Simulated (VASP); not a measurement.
Crystal: TiO.

```xyz
2
Lattice="3.0543 -0.0506 0.0119 -1.5710 2.6498 -0.0139 0.0127 -0.0099 3.2779" Properties=species:S:1:pos:R:3 pbc="T T T"
Ti    1.5514    0.7598   -0.1028
O    -0.1086   -0.0856    1.4812
```

Base run:

```yaml
Program: VASP 6.6.1
Functional: PBEsol
Potentials_or_basis: VASP PAW PBE potentials, release 64 (Ti_sv, O)
Cutoff: 520 eV
k_mesh: 6 × 6 × 6
Occupations: gaussian, width 0.1 eV
Spin: no spin polarisation
```

Its results: band gap on the k mesh 0.10 eV, indirect (least direct gap 0.33 eV); pressure -40.1 GPa; largest force 0.346 eV/Å.

Task: The run is repeated on the same cell with these changes: k mesh from 6 × 6 × 6 to 4 × 4 × 4. What comes out?

Result: Band gap on the k mesh 0.42 eV, indirect (the least direct gap lies 1.3 meV higher); pressure -39.8 GPa; largest force 0.371 eV/Å.

Caveats: some runs use coarse meshes; the PAW data sets were made with another functional, which shifts forces and pressure a little.

A k mesh can miss the band edges.

Of two timed runs behind this (PBEsol single point; inputs of 2 atoms), the shorter needed 6.6 s of wall time and the longer 15 s, on one MPI rank of Intel Xeon 6975P-C (Granite Rapids). Launch command: `mpirun -np 1 vasp_std > vasp.out`. The hosts were shared, so the times are rough.
